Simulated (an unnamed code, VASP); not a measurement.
**Ca in VASP and in the unnamed code**

```
Ca
1.0
    -2.24000    2.24000    2.24000
     2.24000   -2.24000    2.24000
     2.24000    2.24000   -2.24000
Ca
1
Direct
  0.00000 0.00000 0.00000
```

Alike in both runs: task relaxation of cell and atoms; functional PBE; dispersion D3(BJ); k mesh 8 × 8 × 8; collinear spin.

|  | VASP | unnamed code |
| --- | --- | --- |
| version | VASP 6.6.1 | unnamed code |
| potentials or method | VASP PAW PBE potentials, release 64 (Ca_sv) | unnamed-code PAW earlier set |
| plane-wave cutoff (eV) | 600 | 520 |
| occupations | methfessel-paxton of order 1, width 0.05 eV | cold, width 0.05 eV |
| valence electrons in the cell | 10 | 10 |

```tsv
	VASP	unnamed code	unnamed code less VASP
net moment per atom (μB)	0.08	0.09	+0.007
size of the moment on the site where the two differ most (μB)	0.01	0.04	+0.024
relaxed volume (Å³/atom)	40.00	39.86	-0.141
relaxed length of the cell vector where the two differ most in proportion (Å)	3.732	3.727	-0.0044
```

Site moments also hang on the region over which each program counts them.

Noted on the unnamed code's run: the plane-wave basis is chosen anew once the cell has moved, so the energies of steps on either side of that aren't comparable.

How long it took:

|  | VASP | unnamed code |
| --- | --- | --- |
| wall time | not given | 8.1 s |
| run on | 1 core | 1 thread |
| processor | Intel Xeon Platinum 8488C (Sapphire Rapids) | Intel Xeon at 2.6 GHz (Ice Lake) |
| launch command | `mpirun -np 1 vasp_std > vasp.out` | `dft run input.yaml --threads 1 --pin off --max-ram 2560MiB --backend cpu --events-out ev --progress --plain --runs-dir out` |

Each time is that of a single run on a host shared with other jobs, which can slow it. The unnamed code's time covers its whole relaxation, of 5 steps. The unnamed code was a development build.
